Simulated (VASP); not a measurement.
# Be2ZnTe5 (Cmmm) in VASP: single point with PBE

Aim: the single point of Be2ZnTe5 with PBE.

Everything below comes from runs of VASP 6.6.1. Logs are shortened: lines on timing, memory, paths and dates and some standing lists are left out, and cuts for length are marked.

## Step 1: The cell of the first run

The structure is orthorhombic, space group Cmmm (No. 65). The conventional cell has a = 5.585 Å, b = 9.325 Å, c = 8.130 Å, α = 90.00°, β = 90.00°, γ = 90.00°. Within 2.9 Å of Be (site symmetry 2mm) lie 1 Be at 2.23 Å and 4 Te at 2.74 Å. Within 3.7 Å of Zn (site symmetry mmm) lie 6 Te at 2.79 to 2.85 Å. Within 3.6 Å of Te (site symmetry m) lie 2 Be at 2.74 Å and 1 Zn at 2.85 Å and 4 Te at 2.89 to 3.31 Å. Te (site symmetry mmm) has 2 Zn at 2.79 Å within 3.7 Å.

The cell was generated, and may not be a known phase.

## Step 2: Single point, PBE

The input, INCAR:

```
PREC = Accurate ; ENCUT = 600
EDIFF = 1E-6 ; ISMEAR = 0
SIGMA = 0.2 ; LREAL = False
LASPH = True ; NELM = 120
ALGO = Normal ; ISIF = 2
LWAVE = False ; LCHARG = False
GGA = PE ; NBANDS = 33
GGA_COMPAT = False
```

The input, KPOINTS:

```
Automatic mesh
0
Gamma
  3 3 3
```

The input, POSCAR:

```
Be2ZnTe5
1.0
    2.7923223268     -4.6623076935      0.0000000000
    2.7923223268      4.6623076935      0.0000000000
    0.0000000000      0.0000000000      8.1300110091
Be Zn Te
2 1 5
Direct
    0.3005808254      0.3005808254      0.5000000000
    0.6994191746      0.6994191746      0.5000000000
    0.0000000000      0.0000000000      0.0000000000
    0.8449579234      0.1550420766      0.6973461415
    0.1550420766      0.8449579234      0.6973461415
    0.8449579234      0.1550420766      0.3026538585
    0.1550420766      0.8449579234      0.3026538585
    0.5000000000      0.5000000000      0.0000000000
```

Potentials or basis: VASP PAW PBE potentials, release 64 (Be, Zn, Te).

Run with:

```bash
> cat potpaw_PBE.64/Be/POTCAR potpaw_PBE.64/Zn/POTCAR potpaw_PBE.64/Te/POTCAR > POTCAR
> mpirun -np 1 vasp_std > vasp.out
```

OUTCAR:

```text
PREC = Accurate
   ENCUT = 600
   EDIFF = 1E-6
   ISMEAR = 0
   LREAL = False
   LASPH = True
   NELM = 120
   ISIF = 2
   GGA = PE

 ion  position               nearest neighbor table
   1  0.301  0.301  0.500-   2 2.23   4 2.74   5 2.74   6 2.74   7 2.74
   2  0.699  0.699  0.500-   1 2.23   4 2.74   5 2.74   6 2.74   7 2.74
   3  0.000  0.000  0.000-   8 2.79   8 2.79   6 2.85   7 2.85   4 2.85   5 2.85
   4  0.845  0.155  0.697-   1 2.74   2 2.74   3 2.85   5 2.89   6 3.21   5 3.31   5 3.31
   5  0.155  0.845  0.697-   1 2.74   2 2.74   3 2.85   4 2.89   7 3.21   4 3.31   4 3.31
   6  0.845  0.155  0.303-   1 2.74   2 2.74   3 2.85   7 2.89   4 3.21   7 3.31   7 3.31
   7  0.155  0.845  0.303-   1 2.74   2 2.74   3 2.85   6 2.89   5 3.21   6 3.31   6 3.31
   8  0.500  0.500  0.000-   3 2.79   3 2.79

  LATTYP: Found a base centered orthorhombic cell.
 ALAT       =     5.5846446536
 B/A-ratio  =     1.6696882193
 C/A-ratio  =     1.4557794655

  Lattice vectors:

 A1 = (   2.7923223268,  -4.6623076935,   0.0000000000)
 A2 = (   2.7923223268,   4.6623076935,   0.0000000000)
 A3 = (   0.0000000000,   0.0000000000,   8.1300110091)

Analysis of symmetry for initial positions (statically):
=====================================================================
 Subroutine PRICEL returns:
 Original cell was already a primitive cell.

 Routine SETGRP: Setting up the symmetry group for a
 base centered orthorhombic supercell.

 Subroutine GETGRP returns: Found  8 space group operations
 (whereof  8 operations were pure point group operations)
 out of a pool of  8 trial point group operations.

The static configuration has the point symmetry D_2h.

Analysis of symmetry for dynamics (positions and initial velocities):
=====================================================================
 Subroutine PRICEL returns:
 Original cell was already a primitive cell.

 Routine SETGRP: Setting up the symmetry group for a
 base centered orthorhombic supercell.

 Subroutine GETGRP returns: Found  8 space group operations
 (whereof  8 operations were pure point group operations)
 out of a pool of  8 trial point group operations.

The dynamic configuration has the point symmetry D_2h.

 Subroutine INISYM returns: Found  8 space group operations
 (whereof  8 operations are pure point group operations),
 and found     1 'primitive' translations

----------------------------------------------------------------------------------------

                                     Primitive cell

  volume of cell :     211.6838

  direct lattice vectors                    reciprocal lattice vectors
     2.792322327 -4.662307693  0.000000000     0.179062422 -0.107243029  0.000000000
     2.792322327  4.662307693  0.000000000     0.179062422  0.107243029  0.000000000
     0.000000000  0.000000000  8.130011009     0.000000000  0.000000000  0.123001063

  length of vectors
     5.434535583  5.434535583  8.130011009     0.208720910  0.208720910  0.123001063

  position of ions in fractional coordinates (direct lattice)
     0.300580825  0.300580825  0.500000000
     0.699419175  0.699419175  0.500000000
     0.000000000  0.000000000  0.000000000
     0.844957923  0.155042077  0.697346141
     0.155042077  0.844957923  0.697346141
     0.844957923  0.155042077  0.302653859
     0.155042077  0.844957923  0.302653859
     0.500000000  0.500000000  0.000000000

  ion indices of the primitive-cell ions
   primitive index   ion index
                 1           1
                 2           2
                 3           3
                 4           4
                 5           5
                 6           6
                 7           7
                 8           8

----------------------------------------------------------------------------------------

 KPOINTS: Automatic mesh

Automatic generation of k-mesh.
 Grid dimensions read from file:
 generate k-points for:    3    3    3

 Generating k-lattice:

  Cartesian coordinates                     Fractional coordinates (reciprocal lattice)
     0.059687474 -0.035747676  0.000000000     0.333333333  0.000000000  0.000000000
     0.059687474  0.035747676  0.000000000     0.000000000  0.333333333  0.000000000
     0.000000000  0.000000000  0.041000354     0.000000000  0.000000000  0.333333333

  Length of vectors
     0.069573637  0.069573637  0.041000354

  Shift w.r.t. Gamma in fractional coordinates (k-lattice)
     0.000000000  0.000000000  0.000000000

 Subroutine IBZKPT returns following result:
 ===========================================

 Found      8 irreducible k-points:

 Following reciprocal coordinates:
            Coordinates               Weight
  0.000000  0.000000  0.000000      1.000000
  0.333333 -0.000000  0.000000      4.000000
  0.333333  0.333333  0.000000      2.000000
 -0.333333  0.333333  0.000000      2.000000
  0.000000  0.000000  0.333333      2.000000
  0.333333 -0.000000  0.333333      8.000000
  0.333333  0.333333  0.333333      4.000000
 -0.333333  0.333333  0.333333      4.000000
   k-points           NKPTS =      8   k-points in BZ     NKDIM =      8   number of bands    NBANDS=     33
   number of dos      NEDOS =    301   number of ions     NIONS =      8
   total plane-waves  NPLWV = 161280
   dimension x,y,z NGX =    48 NGY =   48 NGZ =   70
   dimension x,y,z NGXF=    96 NGYF=   96 NGZF=  140
   ions per type =               2   1   5
   NGX,Y,Z   is equivalent  to a cutoff of  14.68, 14.68, 14.31 a.u.
   NGXF,Y,Z  is equivalent  to a cutoff of  29.37, 29.37, 28.63 a.u.
 SYSTEM =  unknown system
   PREC   = accura    normal or accurate (medium, high low for compatibility)
   ISTART =      0    job   : 0-new  1-cont  2-samecut
   ICHARG =      2    charge: 1-file 2-atom 10-const
   ISPIN  =      1    spin polarized calculation?
   LNONCOLLINEAR =      F non collinear calculations
   LSORBIT =      F    spin-orbit coupling
   LASPH  =      T    aspherical Exc in radial PAW
   ENCUT  =  600.0 eV  44.10 Ry    6.64 a.u.  10.85 10.85 16.24*2*pi/ulx,y,z
   NELM   =    120;   NELMIN=  2; NELMDL= -5     # of ELM steps
   EDIFF  = 0.1E-05   stopping-criterion for ELM
   LREAL  =      F    real-space projection
   EDIFFG = 0.1E-04   stopping-criterion for IOM
   NSW    =      0    number of steps for IOM
   IBRION =     -1    ionic relax: 0-MD 1-quasi-New 2-CG
   NFREE  =      0    steps in history (QN), initial steepest desc. (CG)
   ISIF   =      2    stress and relaxation
   ISYM   =      2    0-nonsym 1-usesym 2-fastsym
   POTIM  = 0.5000    time-step for ionic-motion
   TEBEG  =    0.0;   TEEND  =   0.0 temperature during run
   PSTRESS=    0.0 pullay stress
   NELECT =      46.0000    total number of electrons
   NUPDOWN=      -1.0000    fix difference up-down
   EMIN   =  10.00;   EMAX   =-10.00  energy-range for DOS
   EFERMI =   0.00;   METHOD = LEGACY
   ISMEAR =     0;   SIGMA  =   0.20  broadening in eV -4-tet -1-fermi 0-gaus
   EFERMI_NEDOS =   21; number of points for ismear=-14 and -15
   IALGO  =     38    algorithm
   IMIX   =      4    mixing-type and parameters
     AMIX     =   0.40;   BMIX     =  1.00
     AMIX_MAG =   1.60;   BMIX_MAG =  1.00
  volume/ion in A,a.u.               =      26.46       178.56
  Fermi-wavevector in a.u.,A,eV,Ry     =   0.984234  1.859932 13.180181  0.968716
  Thomas-Fermi vector in A             =   2.115451
   LORBIT       =      0    0 simple, 1 ext, 2 COOP (PROOUT), +10 PAW based schemes
   GGA     = PE    functional components
   LHFCALC =     F    Hartree Fock is set to
   AEXX    =    0.0000 exact exchange contribution
   IVDW    =     0    specifies the selected vdW correction
   LEPSILON=     F    determine dielectric tensor
   LRPA    =     F    only Hartree local field effects (RPA)
 non-spin polarized calculation
 Gauss-broadening in eV      SIGMA  =   0.20
  energy-cutoff  :      600.00
  volume of cell :      211.68
 maximum number of plane-waves:      7077
 NGX is ok and might be reduce to    48

 number of electron      46.0000007 magnetization

 Free energy of the ion-electron system (eV)
  ---------------------------------------------------
  ext. energy  EPLUGINS =         0.00000000
  ---------------------------------------------------
  free energy    TOTEN  =       -21.23130517 eV

  energy without entropy =      -21.14037603  energy(sigma->0) =      -21.18584060

 E-fermi :   5.1953     XC(G=0):  -9.2474

 val. band max:        5.1159031968   @ k =   0.0000   0.0000   0.0000
 cond. band min:       5.2321430341   @ k =   0.3333  -0.0000   0.0000
 fundamental gap:      0.1162398373
 Fermi energy:         5.1953122427

 k-point     1 :       0.0000    0.0000    0.0000
  band No.  band energies     occupation
      1      -8.4329      2.00000
      2      -7.2953      2.00000
      3      -5.0845      2.00000
      4      -5.0398      2.00000
      5      -4.1211      2.00000
      6      -2.1645      2.00000
[... 25 lines left out ...]
     32       9.8813      0.00000
     33      10.2883      0.00000

 k-point     2 :       0.3333   -0.0000    0.0000
  band No.  band energies     occupation
      1      -8.1029      2.00000
      2      -6.9748      2.00000
      3      -5.8208      2.00000
      4      -4.8705      2.00000
      5      -4.8021      2.00000
      6      -2.1291      2.00000
[... 25 lines left out ...]
     32       9.4045      0.00000
     33      10.4449      0.00000
[... 178 lines left out ...]
     32      10.0182      0.00000
     33      10.3978      0.00000

 k-point     8 :      -0.3333    0.3333    0.3333
  band No.  band energies     occupation
      1      -7.8434      2.00000
      2      -6.9195      2.00000
      3      -6.2184      2.00000
      4      -5.2295      2.00000
      5      -4.9173      2.00000
      6      -2.0484      2.00000
[... 25 lines left out ...]
     32      10.2105      0.00000
     33      10.4046      0.00000

------------------------ aborting loop because EDIFF is reached ----------------------------------------

  FORCE on cell =-STRESS in cart. coord.  units (eV):
  Direction    XX          YY          ZZ          XY          YZ          ZX
  --------------------------------------------------------------------------------------
  -------------------------------------------------------------------------------------
  Total       -0.4844830     -0.3416039      0.1113103      0.0000000      0.0000000      0.0000000
  in kB       -3.6669204     -2.5855075      0.8424778      0.0000000      0.0000000      0.0000000
  external PRESSURE =      -1.8033167 kB  Pullay stress =       0.0000000 kB

 VOLUME and BASIS-vectors are now :
 -----------------------------------------------------------------------------
  energy-cutoff  :      600.00
  volume of cell :      211.68
      direct lattice vectors                 reciprocal lattice vectors
     2.792322327 -4.662307693  0.000000000     0.179062422 -0.107243029  0.000000000
     2.792322327  4.662307693  0.000000000     0.179062422  0.107243029  0.000000000
     0.000000000  0.000000000  8.130011009     0.000000000  0.000000000  0.123001063

 POSITION                                       TOTAL-FORCE (eV/Angst)
 -----------------------------------------------------------------------------------
      1.67864      0.00000      4.06501         0.050955      0.000000      0.000000
      3.90601      0.00000      4.06501        -0.050955      0.000000      0.000000
      0.00000      0.00000      0.00000         0.000000      0.000000      0.000000
      2.79232     -3.21660      5.66943         0.000000     -0.062702     -0.006056
      2.79232      3.21660      5.66943         0.000000      0.062702     -0.006056
      2.79232     -3.21660      2.46058         0.000000     -0.062702      0.006056
      2.79232      3.21660      2.46058         0.000000      0.062702      0.006056
      2.79232      0.00000      0.00000         0.000000      0.000000      0.000000
 -----------------------------------------------------------------------------------
    total drift:                               -0.000000     -0.000000      0.000000

  FREE ENERGIE OF THE ION-ELECTRON SYSTEM (eV)
  ---------------------------------------------------
  free  energy   TOTEN  =       -21.2313051684 eV

  energy  without entropy=      -21.1403760285  energy(sigma->0) =      -21.18584060
```

It took 79 s on 1 thread of Intel Xeon 8481C, shared host; peak memory 0.43 GiB.

What came out:

- Free energy: -21.2313 eV
- Pressure: -0.2 GPa
- Largest force: 0.063 eV/Å
- Band gap on the k mesh: zero (bands 23 and 24 overlap by 0.60 eV)

Forces on the atoms (eV/Å):
```
Be   0.051  0.000  0.000
Be  -0.051  0.000  0.000
Zn   0.000  0.000  0.000
Te   0.000 -0.063 -0.006
Te   0.000  0.063 -0.006
Te   0.000 -0.063  0.006
Te   0.000  0.063  0.006
Te   0.000  0.000  0.000
```

Levels at points of the mesh, in eV from the Fermi level:
```
           k point  band 20  band 21  band 22  band 23  band 24  band 25  band 26  band 27
(0.00, 0.00, 0.00)    -1.77    -1.70    -1.69    -0.59    -0.12    -0.08     0.56     1.24
```

Caveat: the k points lie up to 0.44 Å⁻¹ apart, too coarse for converged energies and pressures of a metal; semilocal functionals underestimate gaps, and a narrow one can read as zero; spin-orbit coupling is left out, which moves the levels of the heavy elements.

The gap in the log of VASP goes by the Fermi energy; the results here count the filled bands.